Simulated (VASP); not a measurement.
# SnS2 (P-3m1) in VASP: G0W0 quasiparticle levels with LDA

Aim: the G0W0 quasiparticle levels of SnS2 with LDA.

Everything below comes from runs of VASP 6.6.1. Logs are shortened: lines on timing, memory, paths and dates and some standing lists are left out, and cuts for length are marked.

## Step 1: The cell of the first run

The structure is trigonal, space group P-3m1 (No. 164). Conventional cell: a = 3.661 Å, b = 3.661 Å, c = 5.962 Å, α = 90.00°, β = 90.00°, γ = 120.00°. Within 3.4 Å of Sn (site symmetry -3m) lie 6 S at 2.57 Å. S (site symmetry 3m) has 3 Sn at 2.57 Å within 3.4 Å.

## Step 2: G0W0 quasiparticle levels, LDA

File POSCAR:

```
SnS2
1.0
    3.6607548065      0.0000000000      0.0000000000
   -1.8303774033      3.1703066595      0.0000000000
    0.0000000000      0.0000000000      5.9617808569
Sn S
1 2
Direct
    0.0000000000      0.0000000000      0.0000000000
    0.3333333333      0.6666666667      0.2455905360
    0.6666666667      0.3333333333      0.7544094640
```

File INCAR.step1:

```
PREC = Accurate
ENCUT = 500
EDIFF = 1E-8
ISMEAR = 0
SIGMA = 0.01
LREAL = F
LASPH = T
NELM = 80
ALGO = Normal
LWAVE = T
LCHARG = F
```

File INCAR.step2:

```
PREC = Accurate
ENCUT = 500
EDIFF = 1E-8
ISMEAR = 0
SIGMA = 0.01
LREAL = F
LASPH = T
NELM = 1
ALGO = Exact
LWAVE = T
LCHARG = F
NBANDS = 194
LOPTICS = T
ISTART = 1
```

File INCAR.step3:

```
PREC = Accurate
ENCUT = 500
EDIFF = 1E-8
ISMEAR = 0
SIGMA = 0.01
LREAL = F
LASPH = T
ALGO = EVGW0
LWAVE = F
LCHARG = F
NELMGW = 1
NBANDS = 194
ENCUTGW = 60.0
NOMEGA = 48
PRECFOCK = Fast
ISTART = 1
NBANDSGW = 21
```

File KPOINTS:

```
regular mesh
0
Gamma
  6 6 2
```

Potentials or basis: VASP PAW LDA potentials, release 64 (Sn_d_GW, S_GW).

Started as:

```sh
$ cat potpaw_LDA.64/Sn_d_GW/POTCAR potpaw_LDA.64/S_GW/POTCAR > POTCAR
$ cp INCAR.step1 INCAR
$ mpirun -np 1 vasp_std > vasp.out
$ cp INCAR.step2 INCAR
$ mpirun -np 1 vasp_std > vasp.out
$ cp INCAR.step3 INCAR
$ mpirun -np 1 vasp_std > vasp.out
```

OUTCAR:

```text
PREC = Accurate
   ENCUT = 500
   EDIFF = 1E-8
   ISMEAR = 0
   LREAL = F
   LASPH = T
   NELMGW = 1
   ENCUTGW = 60.0
   PRECFOCK = Fast
   ISTART = 1

 ion  position               nearest neighbor table
   1  0.000  0.000  0.000-   2 2.57   3 2.57   3 2.57   2 2.57   3 2.57   2 2.57
   2  0.333  0.667  0.246-   1 2.57   1 2.57   1 2.57
   3  0.667  0.333  0.754-   1 2.57   1 2.57   1 2.57

  LATTYP: Found a hexagonal cell.
 ALAT       =     3.6607548065
 C/A-ratio  =     1.6285660122

  Lattice vectors:

 A1 = (   3.6607548065,   0.0000000000,   0.0000000000)
 A2 = (  -1.8303774033,   3.1703066595,   0.0000000000)
 A3 = (   0.0000000000,   0.0000000000,   5.9617808569)

Analysis of symmetry for initial positions (statically):
=====================================================================
 Subroutine PRICEL returns:
 Original cell was already a primitive cell.

 Routine SETGRP: Setting up the symmetry group for a
 hexagonal supercell.

 Subroutine GETGRP returns: Found 12 space group operations
 (whereof 12 operations were pure point group operations)
 out of a pool of 24 trial point group operations.

The static configuration has the point symmetry D_3d.

Analysis of symmetry for dynamics (positions and initial velocities):
=====================================================================
 Subroutine PRICEL returns:
 Original cell was already a primitive cell.

 Routine SETGRP: Setting up the symmetry group for a
 hexagonal supercell.

 Subroutine GETGRP returns: Found 12 space group operations
 (whereof 12 operations were pure point group operations)
 out of a pool of 24 trial point group operations.

The dynamic configuration has the point symmetry D_3d.

 Subroutine INISYM returns: Found 12 space group operations
 (whereof 12 operations are pure point group operations),
 and found     1 'primitive' translations

----------------------------------------------------------------------------------------

                                     Primitive cell

  volume of cell :      69.1907

  direct lattice vectors                    reciprocal lattice vectors
     3.660754806  0.000000000  0.000000000     0.273167708  0.157713450  0.000000000
    -1.830377403  3.170306660  0.000000000     0.000000000  0.315426899  0.000000000
[... 47 lines left out ...]
  0.500000  0.000000  0.000000      3.000000
  0.166667  0.166667  0.000000      6.000000
  0.333333  0.166667  0.000000     12.000000
  0.333333  0.333333  0.000000      2.000000
  0.000000  0.000000  0.500000      1.000000
  0.166667 -0.000000  0.500000      6.000000
  0.333333  0.000000  0.500000      6.000000
  0.500000  0.000000  0.500000      3.000000
  0.166667  0.166667  0.500000      6.000000
  0.333333  0.166667  0.500000     12.000000
  0.333333  0.333333  0.500000      2.000000
   k-points           NKPTS =     14   k-points in BZ     NKDIM =     72   number of bands    NBANDS=    194
   number of dos      NEDOS =    301   number of ions     NIONS =      3
   total plane-waves  NPLWV =  37632
   dimension x,y,z NGX =    28 NGY =   28 NGZ =   48
   dimension x,y,z NGXF=    56 NGYF=   56 NGZF=   96
   ions per type =               1   2
   NGX,Y,Z   is equivalent  to a cutoff of  12.72, 12.72, 13.38 a.u.
   NGXF,Y,Z  is equivalent  to a cutoff of  25.43, 25.43, 26.77 a.u.
 SYSTEM =  unknown system
   PREC   = accura    normal or accurate (medium, high low for compatibility)
   ISTART =      1    job   : 0-new  1-cont  2-samecut
   ICHARG =      0    charge: 1-file 2-atom 10-const
   ISPIN  =      1    spin polarized calculation?
   LNONCOLLINEAR =      F non collinear calculations
   LSORBIT =      F    spin-orbit coupling
   LASPH  =      T    aspherical Exc in radial PAW
   ENCUT  =  500.0 eV  36.75 Ry    6.06 a.u.   6.67  6.67 10.87*2*pi/ulx,y,z
   NELM   =     60;   NELMIN=  2; NELMDL=  0     # of ELM steps
   EDIFF  = 0.1E-07   stopping-criterion for ELM
   LREAL  =      F    real-space projection
   EDIFFG = 0.1E-06   stopping-criterion for IOM
   NSW    =      0    number of steps for IOM
   IBRION =     -1    ionic relax: 0-MD 1-quasi-New 2-CG
   NFREE  =      0    steps in history (QN), initial steepest desc. (CG)
   ISIF   =      0    stress and relaxation
   ISYM   =      3    0-nonsym 1-usesym 2-fastsym
   POTIM  = 0.5000    time-step for ionic-motion
   TEBEG  =    0.0;   TEEND  =   0.0 temperature during run
   PSTRESS=    0.0 pullay stress
   NELECT =      26.0000    total number of electrons
   NUPDOWN=      -1.0000    fix difference up-down
   EMIN   =  10.00;   EMAX   =-10.00  energy-range for DOS
   EFERMI =   0.00;   METHOD = LEGACY
   ISMEAR =     0;   SIGMA  =   0.01  broadening in eV -4-tet -1-fermi 0-gaus
   EFERMI_NEDOS =   21; number of points for ismear=-14 and -15
   IALGO  =     38    algorithm
   IMIX   =      4    mixing-type and parameters
     AMIX     =   0.40;   BMIX     =  1.00
     AMIX_MAG =   1.60;   BMIX_MAG =  1.00
  volume/ion in A,a.u.               =      23.06       155.64
  Fermi-wavevector in a.u.,A,eV,Ry     =   1.181363  2.232452 18.988538  1.395618
  Thomas-Fermi vector in A             =   2.317638
   LORBIT       =      0    0 simple, 1 ext, 2 COOP (PROOUT), +10 PAW based schemes
   GGA     = CA    functional components
   LHFCALC =     T    Hartree Fock is set to
   PRECFOCK=fast      Normal, Fast or Accurate (Low or Medium for compatibility)
   ENCUT4O =  -1.0   cutoff for four orbital integrals eV
   NKREDX  =     1    reduce k-point grid by
   NKREDY  =     1    reduce k-point grid by
   NKREDZ  =     1    reduce k-point grid by
   AEXX    =    1.0000 exact exchange contribution
   HFSCREEN=    0.0000 screening length (either q_TF or 0.3 A-1)
   HFSCREENC=   0.0000 screening length for correlation (either q_TF or 0.3 A-1)
   ENCUTFOCK=  -1.0 apply spherical cutoff to Coloumb kernel
   IVDW    =     0    specifies the selected vdW correction
   LEPSILON=     F    determine dielectric tensor
   LRPA    =     F    only Hartree local field effects (RPA)
   LRPAFORCE           =     F    calculate RPA forces
   ENCUTGW             =  60.0    cutoff for response function in eV
   ENCUTGWSOFT         =  48.0    soft cutoff for Coulomb kernel in GW response function in eV
   ENCUTLF             =  -1.0    cutoff for local field effects
   NELMGW              =     1    number of iterations in solving QP/BSE equation
   NELMHF              =     1    number of iterations in the inner HF iteration
   NKREDLFX            =     1    NKREDLFY  =   1   NKREDLFZ  =   1
 non-spin polarized calculation
 Gauss-broadening in eV      SIGMA  =   0.01
  energy-cutoff  :      500.00
  volume of cell :       69.19
 maximum number of plane-waves:      1762
 NGX is ok and might be reduce to    28
  NGX = 16; NGY = 16; NGZ = 28
   NGX = 13   NGY = 13   NGZ = 21
 maximum number of plane-waves:        80
 NGX is ok and might be reduce to    10

 QP shifts <psi_nk| G(iteration)W_0 |psi_nk>: iteration 1
 for sc-GW calculations column KS-energies equals QP-energies in previous step
 and V_xc(KS)=  KS-energies - (<T + V_ion + V_H > + <T+V_H+V_ion>^1  + <V_x>^1)

 k-point   1 :       0.0000    0.0000    0.0000
  band No.  KS-energies  QP-energies   sigma(KS)   V_xc(KS)     V^pw_x(r,r')   Z            occupation Imag(sigma)

      1     -17.5066     -19.9840     -20.8741     -17.4447     -27.1044       0.7224       2.0000       0.3551
      2     -17.5066     -19.9840     -20.8741     -17.4447     -27.1044       0.7224       2.0000       0.3551
      3     -17.4585     -19.8676     -20.7949     -17.4072     -26.9618       0.7111       2.0000       0.2888
      4     -17.4324     -19.8883     -20.8666     -17.4579     -27.0274       0.7205       2.0000       0.2929
      5     -17.4324     -19.8883     -20.8666     -17.4579     -27.0274       0.7205       2.0000       0.2929
      6     -10.3748     -10.3061     -12.6380     -12.7439     -20.6990       0.6477       2.0000       1.5265
[... 338 lines left out ...]
     20      12.7640      13.4147      -9.8667     -10.7140      -4.8225       0.7679       0.0000      -0.2624
     21      12.7640      13.4147      -9.8667     -10.7140      -4.8225       0.7679       0.0000      -0.2624
```

It took 21 min on 1 thread of Intel Xeon Platinum 8375C at 2.90GHz (Ice Lake), shared host; peak memory 1.1 GiB.

What came out:

```
Band gap on the k mesh, mean-field level : 1.36 eV, indirect (least direct gap 1.72 eV)
Quasiparticle gap                        : 2.21 eV
Least direct quasiparticle gap           : 2.65 eV
```

Caveat: the k points lie up to 0.53 Å⁻¹ apart; bands, screening cutoff and mesh are small and nothing is extrapolated, so the quasiparticle values aren't converged; spin-orbit coupling is left out, which moves the levels of the heavy elements. A k mesh can miss the band edges.
